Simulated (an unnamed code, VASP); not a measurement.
Sc: VASP beside the unnamed code

```
CELL_PARAMETERS angstrom
0.00000 3.23174 3.23174
3.23174 0.00000 3.23174
3.23174 3.23174 0.00000
ATOMIC_POSITIONS crystal
Sc 0.12500 0.12500 0.12500
Sc 0.87500 0.87500 0.87500
```

Alike in both runs: task relaxation of cell and atoms; functional BLYP; k mesh 9 × 9 × 9; occupations fermi-dirac, width 0.1 eV; no spin polarisation.

```csv
,VASP,unnamed code
version,VASP 6.6.1,unnamed code
potentials or method,"VASP PAW PBE potentials, release 64 (Sc_sv), cutoff 600 eV","plane waves (420 eV) with PAW, scalar-relativistic"
valence electrons in the cell,22,22
```

The unnamed code gave:

| Property | Result |
| --- | --- |
| relaxed volume (Å³/atom) | 40.86 |
| relaxed cell length with the largest relative difference (Å) | 4.871 |

**Question.** Estimate VASP's values.

**Answer.** Relaxed volume (Å³/atom): 40.59; relaxed cell length with the largest relative difference (Å): 4.860.

VASP's potentials were made for PBE, not for BLYP.

Noted on VASP's run: the volume moved by over 15 %.
